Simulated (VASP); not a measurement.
# LiF (Fm-3m) in VASP: a series of runs

LiF is run at these levels: r2SCAN; tasks: relaxation of cell and atoms.

Everything below comes from runs of VASP 6.6.1. Logs are shortened: lines on timing, memory, paths and dates and some standing lists are left out, and cuts for length are marked.

## 1. The cell of the first run

The structure is cubic, space group Fm-3m (No. 225). Conventional cell: a = 3.990 Å, b = 3.990 Å, c = 3.990 Å, α = 90.00°, β = 90.00°, γ = 90.00°. Li (site symmetry m-3m) has 6 F at 1.99 Å within 2.6 Å. Within 2.6 Å of F (site symmetry m-3m) lie 6 Li at 1.99 Å.

## 2. Relaxation of cell and atoms, r2SCAN, target pressure 10 GPa, at which the enthalpy is minimised

Input file POSCAR:

```
LiF
1.0
    0.0000000000      1.9948989856      1.9948989856
    1.9948989856      0.0000000000      1.9948989856
    1.9948989856      1.9948989856      0.0000000000
Li F
1 1
Direct
    0.0000000000      0.0000000000      0.0000000000
    0.5000000000      0.5000000000      0.5000000000
```

Input file INCAR.step1:

```
SYSTEM = LiF
PREC = Accurate
ENCUT = 600
ISMEAR = 0
SIGMA = 0.01
LREAL = .FALSE.
LASPH = .TRUE.
NELM = 80
GGA = PE
ALGO = Normal
EDIFF = 1E-4
LWAVE = .TRUE.
LCHARG = .FALSE.
```

Input file INCAR.step2:

```
SYSTEM = LiF
PREC = Accurate
ENCUT = 600
EDIFF = 1E-6
ISMEAR = 0
SIGMA = 0.01
LREAL = .FALSE.
LASPH = .TRUE.
NELM = 80
ALGO = Normal
ISIF = 3
LWAVE = .FALSE.
LCHARG = .FALSE.
METAGGA = R2SCAN
LMIXTAU = .TRUE.
IBRION = 2
NSW = 100
EDIFFG = -0.002
PSTRESS = 100.0
ISTART = 1
```

Input file KPOINTS:

```
Automatic mesh
0
G
  10 10 10
  0 0 0
```

Potentials or basis: VASP PAW PBE potentials, release 64 (Li_sv, F).

Run with:

```console
cat potpaw_PBE.64/Li_sv/POTCAR potpaw_PBE.64/F/POTCAR > POTCAR
cp INCAR.step1 INCAR
mpirun -np 1 vasp_std > vasp.out
cp INCAR.step2 INCAR
mpirun -np 1 vasp_std > vasp.out
```

OUTCAR:

```text
SYSTEM = LiF
   PREC = Accurate
   ENCUT = 600
   EDIFF = 1E-6
   ISMEAR = 0
   LREAL = .FALSE.
   LASPH = .TRUE.
   NELM = 80
   ISIF = 3
   METAGGA = R2SCAN
   IBRION = 2
   NSW = 100
   EDIFFG = -0.002
   PSTRESS = 100.0
   ISTART = 1

 ion  position               nearest neighbor table
   1  0.000  0.000  0.000-   2 1.99   2 1.99   2 1.99   2 1.99   2 1.99   2 1.99
   2  0.500  0.500  0.500-   1 1.99   1 1.99   1 1.99   1 1.99   1 1.99   1 1.99

  LATTYP: Found a face centered cubic cell.
 ALAT       =     3.9897979712

  Lattice vectors:

 A1 = (   0.0000000000,   1.9948989856,   1.9948989856)
 A2 = (   1.9948989856,   0.0000000000,   1.9948989856)
 A3 = (   1.9948989856,   1.9948989856,   0.0000000000)

Analysis of symmetry for initial positions (statically):
=====================================================================
 Subroutine PRICEL returns:
 Original cell was already a primitive cell.

 Routine SETGRP: Setting up the symmetry group for a
 face centered cubic supercell.

 Subroutine GETGRP returns: Found 48 space group operations
 (whereof 48 operations were pure point group operations)
 out of a pool of 48 trial point group operations.

The static configuration has the point symmetry O_h .

Analysis of symmetry for dynamics (positions and initial velocities):
=====================================================================
 Subroutine PRICEL returns:
 Original cell was already a primitive cell.

 Routine SETGRP: Setting up the symmetry group for a
 face centered cubic supercell.

 Subroutine GETGRP returns: Found 48 space group operations
 (whereof 48 operations were pure point group operations)
 out of a pool of 48 trial point group operations.

The dynamic configuration has the point symmetry O_h .

 Subroutine INISYM returns: Found 48 space group operations
 (whereof 48 operations are pure point group operations),
 and found     1 'primitive' translations

----------------------------------------------------------------------------------------

                                     Primitive cell

  volume of cell :      15.8779

  direct lattice vectors                    reciprocal lattice vectors
     0.000000000  1.994898986  1.994898986    -0.250639257  0.250639257  0.250639257
     1.994898986  0.000000000  1.994898986     0.250639257 -0.250639257  0.250639257
     1.994898986  1.994898986  0.000000000     0.250639257  0.250639257 -0.250639257

  length of vectors
     2.821213201  2.821213201  2.821213201     0.434119928  0.434119928  0.434119928

  position of ions in fractional coordinates (direct lattice)
     0.000000000  0.000000000  0.000000000
     0.500000000  0.500000000  0.500000000

  ion indices of the primitive-cell ions
   primitive index   ion index
                 1           1
                 2           2

----------------------------------------------------------------------------------------

 KPOINTS: Automatic mesh

Automatic generation of k-mesh.
 Grid dimensions read from file:
 generate k-points for:   10   10   10

 Generating k-lattice:

  Cartesian coordinates                     Fractional coordinates (reciprocal lattice)
    -0.025063926  0.025063926  0.025063926     0.100000000  0.000000000  0.000000000
     0.025063926 -0.025063926  0.025063926     0.000000000  0.100000000  0.000000000
     0.025063926  0.025063926 -0.025063926     0.000000000  0.000000000  0.100000000

  Length of vectors
     0.043411993  0.043411993  0.043411993

  Shift w.r.t. Gamma in fractional coordinates (k-lattice)
     0.000000000  0.000000000  0.000000000

 Subroutine IBZKPT returns following result:
 ===========================================

 Found     47 irreducible k-points:

 Following reciprocal coordinates:
            Coordinates               Weight
  0.000000  0.000000  0.000000      1.000000
  0.100000  0.000000  0.000000      8.000000
  0.200000  0.000000  0.000000      8.000000
  0.300000  0.000000  0.000000      8.000000
  0.400000  0.000000  0.000000      8.000000
  0.500000  0.000000  0.000000      4.000000
[... 16 lines left out ...]
  0.300000  0.300000  0.000000      6.000000
  0.400000  0.300000  0.000000     24.000000
 [... further k-points ...]
   k-points           NKPTS =     47   k-points in BZ     NKDIM =     47   number of bands    NBANDS=      9
   number of dos      NEDOS =    301   number of ions     NIONS =      2
   total plane-waves  NPLWV =  13824
   dimension x,y,z NGX =    24 NGY =   24 NGZ =   24
   dimension x,y,z NGXF=    48 NGYF=   48 NGZF=   48
   ions per type =               1   1
   NGX,Y,Z   is equivalent  to a cutoff of  14.14, 14.14, 14.14 a.u.
   NGXF,Y,Z  is equivalent  to a cutoff of  28.29, 28.29, 28.29 a.u.
 SYSTEM =  LiF
   PREC   = accura    normal or accurate (medium, high low for compatibility)
   ISTART =      1    job   : 0-new  1-cont  2-samecut
   ICHARG =      0    charge: 1-file 2-atom 10-const
   ISPIN  =      1    spin polarized calculation?
   LNONCOLLINEAR =      F non collinear calculations
   LSORBIT =      F    spin-orbit coupling
   LASPH  =      T    aspherical Exc in radial PAW
   ENCUT  =  600.0 eV  44.10 Ry    6.64 a.u.   5.63  5.63  5.63*2*pi/ulx,y,z
   NELM   =     80;   NELMIN=  2; NELMDL=  0     # of ELM steps
   EDIFF  = 0.1E-05   stopping-criterion for ELM
   LREAL  =      F    real-space projection
   EDIFFG = -.2E-02   stopping-criterion for IOM
   NSW    =    100    number of steps for IOM
   IBRION =      2    ionic relax: 0-MD 1-quasi-New 2-CG
   NFREE  =      1    steps in history (QN), initial steepest desc. (CG)
   ISIF   =      3    stress and relaxation
   ISYM   =      2    0-nonsym 1-usesym 2-fastsym
   POTIM  = 0.5000    time-step for ionic-motion
   TEBEG  =    0.0;   TEEND  =   0.0 temperature during run
   PSTRESS=  100.0 pullay stress
   NELECT =      10.0000    total number of electrons
   NUPDOWN=      -1.0000    fix difference up-down
   EMIN   =  10.00;   EMAX   =-10.00  energy-range for DOS
   EFERMI =   0.00;   METHOD = LEGACY
   ISMEAR =     0;   SIGMA  =   0.01  broadening in eV -4-tet -1-fermi 0-gaus
   EFERMI_NEDOS =   21; number of points for ismear=-14 and -15
   IALGO  =     38    algorithm
   IMIX   =      4    mixing-type and parameters
     AMIX     =   0.40;   BMIX     =  1.00
     AMIX_MAG =   1.60;   BMIX_MAG =  1.00
  volume/ion in A,a.u.               =       7.94        53.57
  Fermi-wavevector in a.u.,A,eV,Ry     =   1.403279  2.651812 26.792470  1.969191
  Thomas-Fermi vector in A             =   2.525956
   LORBIT       =      0    0 simple, 1 ext, 2 COOP (PROOUT), +10 PAW based schemes
   METAGGA = R2SCAN    functional components
   LHFCALC =     F    Hartree Fock is set to
   AEXX    =    0.0000 exact exchange contribution
   IVDW    =     0    specifies the selected vdW correction
   LEPSILON=     F    determine dielectric tensor
   LRPA    =     F    only Hartree local field effects (RPA)
 conjugate gradient relaxation of ions
 non-spin polarized calculation
 Gauss-broadening in eV      SIGMA  =   0.01
  energy-cutoff  :      600.00
  volume of cell :       15.88
 maximum number of plane-waves:       544
   NGX = 11   NGY = 11   NGZ = 11

--------------------------------------- Ionic step        1  -------------------------------------------

 number of electron       9.9999997 magnetization

 Free energy of the ion-electron system (eV)
  ---------------------------------------------------
  ext. energy  EPLUGINS =         0.00000000
  ---------------------------------------------------
  free energy    TOTEN  =       -11.90790280 eV

  energy without entropy =      -11.90790280  energy(sigma->0) =      -11.90790280

------------------------ aborting loop because EDIFF is reached ----------------------------------------

  FORCE on cell =-STRESS in cart. coord.  units (eV):
  Direction    XX          YY          ZZ          XY          YZ          ZX
  --------------------------------------------------------------------------------------
  -------------------------------------------------------------------------------------
  Total       -0.1024149     -0.1024149     -0.1024149     -0.0000000      0.0000000      0.0000000
  in kB      -10.3342966    -10.3342966    -10.3342966     -0.0000000      0.0000000      0.0000000
  external PRESSURE =    -110.3342966 kB  Pullay stress =     100.0000000 kB
[... 137 lines left out ...]
  enthalpy is  TOTEN    =       -10.9795688476 eV   P V=        0.8851428033

--------------------------------------- Ionic step        5  -------------------------------------------

 number of electron      10.0000001 magnetization

 Free energy of the ion-electron system (eV)
  ---------------------------------------------------
  ext. energy  EPLUGINS =         0.00000000
  ---------------------------------------------------
  free energy    TOTEN  =       -11.86523496 eV

  energy without entropy =      -11.86523496  energy(sigma->0) =      -11.86523496

 E-fermi :  -0.5323     XC(G=0): -11.3099

 val. band max:       -0.7202007840   @ k =   0.0000   0.0000   0.0000
 cond. band min:      11.0125422782   @ k =   0.0000   0.0000   0.0000
 fundamental gap:     11.7327430622
 Fermi energy:        -0.5322843582

 k-point     1 :       0.0000    0.0000    0.0000
  band No.  band energies     occupation
      1     -42.5336      2.00000
      2     -22.2289      2.00000
      3      -0.7202      2.00000
      4      -0.7202      2.00000
      5      -0.7202      2.00000
      6      11.0125      0.00000
      7      26.2176      0.00000
      8      26.2176      0.00000
      9      26.2177      0.00000
[... 265 lines left out ...]
 k-point    24 :       0.4000    0.3000    0.0000
  band No.  band energies     occupation
      1     -42.4272      2.00000
      2     -21.5721      2.00000
      3      -3.4949      2.00000
      4      -1.8024      2.00000
      5      -1.6689      2.00000
      6      15.0353      0.00000
      7      18.0680      0.00000
      8      21.1231      0.00000
      9      22.8007      0.00000

 [... further k-points ...]

------------------------ aborting loop because EDIFF is reached ----------------------------------------

  FORCE on cell =-STRESS in cart. coord.  units (eV):
  Direction    XX          YY          ZZ          XY          YZ          ZX
  --------------------------------------------------------------------------------------
  -------------------------------------------------------------------------------------
  Total        0.8872146      0.8872146      0.8872146      0.0000000      0.0000000     -0.0000000
  in kB      100.1758341    100.1758341    100.1758341      0.0000000      0.0000000     -0.0000000
  external PRESSURE =       0.1758341 kB  Pullay stress =     100.0000000 kB
[... 17 lines left out ...]
  FREE ENERGIE OF THE ION-ELECTRON SYSTEM (eV)
  ---------------------------------------------------
  free  energy   TOTEN  =       -11.8652349613 eV

  energy  without entropy=      -11.8652349613  energy(sigma->0) =      -11.86523496

  enthalpy is  TOTEN    =       -10.9795776839 eV   P V=        0.8856572774

 reached required accuracy - stopping structural energy minimisation
```

Run time: 87 s. Hardware: 1 thread of Intel Xeon 6975P-C, shared host; peak memory 0.14 GiB.

What came out:

```
Free energy                                                : -11.8652 eV
Relaxed volume                                             : 7.09 Å³/atom
Relaxed cell                                               : a = 2.717 Å, b = 2.717 Å, c = 2.717 Å, α = 60.00°, β = 60.00°, γ = 60.00°
Space group after relaxing (to 0.1 Å)                      : Fm-3m (No. 225)
Energy change on relaxing (the run minimises the enthalpy) : +21.3 meV/atom
Ionic steps                                                : 5
Pressure after relaxing                                    : 10.0 GPa
Band gap on the k mesh                                     : 11.73 eV
```

The path:
| step | energy change (eV) | largest force (eV/Å) | pressure (GPa) | volume (Å³) |
| --- | --- | --- | --- | --- |
| 1 | 0.0000 | 0.0000 | -1.03 | 15.88 |
| 2 | 0.0188 | 0.0000 | 6.37 | 14.65 |
| 3 | 0.0412 | 0.0000 | 9.82 | 14.21 |
| 4 | 0.0432 | 0.0000 | 10.08 | 14.18 |
| 5 | 0.0427 | 0.0000 | 10.02 | 14.19 |

Final structure:
```xyz
2
Lattice="0.0000 1.9215 1.9215 1.9215 0.0000 1.9215 1.9215 1.9215 0.0000" Properties=species:S:1:pos:R:3 pbc="T T T"
Li    0.0000    0.0000    0.0000
F     1.9215    1.9215    1.9215
```

Caveat: the cutoff is under 1.25 times the usual one of these potentials, so pressure, stress and relaxed cells hold a basis-set (Pulay) error; the cell is relaxed towards a set pressure, so the run minimises the enthalpy, not the energy; the PAW data sets were made with another functional, which shifts forces and pressure a little.

(Part 1 of 2 ends here.)
